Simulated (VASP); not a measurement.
Here is a VASP 6.6.1 calculation.

File INCAR:

```
SYSTEM = Hf3C2
  PREC = Accurate
  ENCUT = 600
  EDIFF = 1E-6
  ISMEAR = 0
  SIGMA = 0.2
  LREAL = .False.
  LASPH = .True.
  NELM = 120
  ALGO = Normal
  ISIF = 2
  LWAVE = .False.
  LCHARG = .False.
  GGA = PE
  NBANDS = 49
  GGA_COMPAT = .False.
```

KPOINTS

```
regular mesh
0
Gamma
  5 5 1
  0 0 0
```

Contents of POSCAR:

```
Hf3C2
1.0
    3.0857080176      0.0000000000      0.0000000000
    0.0000000000      3.0857080176      0.0000000000
    0.0000000000      0.0000000000     17.2428173934
Hf C
6 4
Direct
    0.5000000000      0.5000000000      0.1509363408
    0.5000000000      0.5000000000      0.3454111730
    0.5000000000      0.5000000000      0.5000000000
    0.5000000000      0.5000000000      0.6545888270
    0.5000000000      0.5000000000      0.8490636592
    0.0000000000      0.0000000000      0.0000000000
    0.0000000000      0.0000000000      0.1303874822
    0.0000000000      0.0000000000      0.3973892661
    0.0000000000      0.0000000000      0.6026107339
    0.0000000000      0.0000000000      0.8696125178
```

Potentials or basis: VASP PAW PBE potentials, release 64 (Hf_pv, C).

Run with:

```bash
$ cat potpaw_PBE.64/Hf_pv/POTCAR potpaw_PBE.64/C/POTCAR > POTCAR
$ mpirun -np 1 vasp_std > vasp.out
```

**Question.** Predict the pressure.

**Answer.** -0.7 GPa.

**Question.** Predict the band gap on the k mesh.

**Answer.** Zero (bands 38 and 39 overlap by 0.94 eV).

**Question.** Predict the largest force.

**Answer.** 0.099 eV/Å.

Forces on the atoms (eV/Å):
```
Hf   0.000  0.000 -0.001
Hf   0.000  0.000  0.099
Hf   0.000  0.000  0.000
Hf   0.000  0.000 -0.099
Hf   0.000  0.000  0.001
Hf   0.000  0.000  0.000
C    0.000  0.000 -0.048
C    0.000  0.000 -0.002
C    0.000  0.000  0.002
C    0.000  0.000  0.048
```

Caveat: the k points lie up to 0.41 Å⁻¹ apart, too coarse for converged energies and pressures of a metal; spin-orbit coupling is left out, which moves the levels of the heavy elements.

The PBE single point behind this (10 atoms in its input) took 3.2 min (wall time) on one MPI rank of Intel Xeon 8481C. The host was shared with other jobs, which can slow a run.
